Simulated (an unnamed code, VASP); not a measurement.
**One calculation of ZrS, two programs**

```
Zr S
1.0
     0.00000    2.50558    2.54433
     2.50558    0.00000    2.54433
     2.50558    2.50558    0.00000
Zr S
1 1
Direct
  0.00000 0.00000 0.00000
  0.50000 0.50000 0.50000
```

Change from the starting cell: strain -0.030 along x and y, -0.015 along z, atoms carried along.

Alike in both runs: task single point; functional PBEsol; k mesh 20 × 20 × 20; occupations gaussian, width 0.15 eV; no spin polarisation.

|  | VASP | unnamed code |
| --- | --- | --- |
| version | VASP 6.6.1 | unnamed code |
| potentials or method | VASP PAW PBE potentials, release 64 (Zr_sv, S) | scalar-relativistic, plane waves, PAW |
| plane-wave cutoff (eV) | 520 | 420 |
| valence electrons in the cell | 18 | 18 |

VASP gave:

```
gap on the k mesh at the Fermi level (eV)                     : none
pressure (GPa)                                                : 13.7
traceless stress, the component that is largest in VASP (GPa) : -4.35
```

Question: What did the unnamed code give for the same quantities?

Answer: gap on the k mesh at the Fermi level (eV): none; pressure (GPa): 13.4; traceless stress, the component that is largest in VASP (GPa): -4.33.

VASP's potentials were made for PBE, not for PBEsol. A gap of «none» marks a metal or a gap that the smearing closes.

How long it took:

|  | VASP | unnamed code |
| --- | --- | --- |
| wall time | not given | 9.5 s |
| run on | 1 core | 2 threads |
| processor | Intel Xeon Platinum 8259CL (Skylake/Cascade Lake) | Intel Xeon at 2.7 GHz |
| launch command | `mpirun -np 1 vasp_std > vasp.out` | `dft run input.yaml --threads 2 --pin off --max-ram 5120MiB --backend cpu --events-out ev --progress --plain --runs-dir out` |

Each run was timed once on a host shared with other jobs, which can slow it. A time includes anything else that the run computed. The unnamed code was a development build. These times show the scale of the cost.
